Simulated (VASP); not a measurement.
Crystal: InCoB3.

```
Co B In
1.0
     3.32450    0.00000    0.00000
     1.66225   -9.59620    0.00000
     0.00000    0.00000   -3.25888
Co B In
2 6 2
Cartesian
  1.6622 -5.6618 -2.4442
  3.3245 -3.9344 -0.8147
  3.3245 -6.6598 -2.4442
  1.6622 -2.9364 -0.8147
  1.6622 -3.3395 -2.4442
  3.3245 -6.2567 -0.8147
  3.3245 -9.1164 -2.4442
  1.6622 -0.4798 -0.8147
  3.3245 -1.3819 -2.4442
  1.6622 -8.2143 -0.8147
```

Base run:

| Item | Value |
| --- | --- |
| Program | VASP 6.6.1 |
| Functional | PBE |
| Potentials or basis | VASP PAW PBE potentials, release 64 (Co, B, In_d) |
| Cutoff | 520 eV |
| k mesh | 6 × 6 × 6 |
| Occupations | gaussian, width 0.0536 eV |
| Spin | no spin polarisation |

Its results: band gap on the k mesh zero (bands 31 and 32 overlap by 1.37 eV); pressure 2.2 GPa; largest force 1.978 eV/Å.

Q: After a change of settings the same cell gave: band gap on the k mesh zero (bands 31 and 32 overlap by 1.38 eV); pressure -7.1 GPa; largest force 1.916 eV/Å. Which change was it?
A. functional from PBE to LDA; potentials or basis from VASP PAW PBE potentials, release 64 (Co, B, In_d) to VASP PAW LDA potentials, release 64 (Co, B, In_d)
B. further incar settings from ALGO = Normal; EDIFF = 1e-07; NBANDS = 42 to ALGO = Normal; EDIFF = 1e-06; NBANDS = 42
C. functional from PBE to RPBE; further incar settings from ALGO = Normal; EDIFF = 1e-07; NBANDS = 42 to ALGO = Normal; EDIFF = 1e-06; NBANDS = 42

A: A.

Caveats: spin-orbit coupling is left out, which moves the levels of the heavy elements; the run has no spin polarisation; forces of over 1 eV/Å act on the atoms, so gaps and moduli don't describe the material at rest; the stress differs along the axes, from -14 to 15 GPa (at least some runs); the stress differs along the axes, from -22 to 5 GPa (at least some runs).

Wall time of the runs with 10 atoms in the input: RPBE single point, 3.4 min; PBE single point (2 runs), 3.4 to 3.7 min each; LDA single point, 3.9 min. They ran on one MPI rank of AMD EPYC 9R45 (Zen 5). Launch command: `mpirun -np 1 vasp_std > vasp.out`. The times give a sense of scale, and aren't a controlled comparison. The hosts were shared, so the times are rough.
